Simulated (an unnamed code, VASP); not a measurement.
One calculation of CdS, two programs

```
Cd S
1.0
     0.00000    2.87845    2.87845
     2.87845    0.00000    2.87845
     2.87845    2.87845    0.00000
Cd S
1 1
Direct
  0.00000 0.00000 0.00000
  0.75000 0.75000 0.75000
```

Alike in both runs: functional LDA; k mesh 8 × 8 × 8; occupations gaussian, width 0.02 eV; no spin polarisation.

The unnamed code relaxed the structure, and its values are those at the end. VASP's run is a single point on that final structure, the one shown.

```csv
,VASP,unnamed code
version,VASP 6.6.1,unnamed code
potentials or method,"VASP PAW LDA potentials, release 64 (Cd, S), cutoff 520 eV","scalar-relativistic, plane waves, PAW"
valence electrons in the cell,18,26
```

```csv
,VASP,unnamed code,unnamed code less VASP
gap on the k mesh at the Fermi level (eV),0.98,0.95,-0.030
least direct gap on the mesh (eV),0.98,0.95,-0.030
pressure (GPa),0.5,0.0,-0.54
```

LDA's correlation is that of Perdew and Zunger in VASP and of Perdew and Wang (1992) in the unnamed code. VASP's potentials hold 18 valence electrons a cell and the unnamed code's 26, so a difference there can come from the potentials and not from the codes.

Run times:

- unnamed code: 8.7 s of wall time on 2 threads of an AMD EPYC 7R43 (Zen 3), started by `dft run input.yaml --threads 2 --pin off --max-ram 6144MiB --backend cpu --events-out ev --progress --plain --runs-dir out`.

Each run was timed once on a shared host, so it is rough. The unnamed code's time covers its whole relaxation, of 5 steps. The unnamed code was a development build. These times show the scale of the cost.
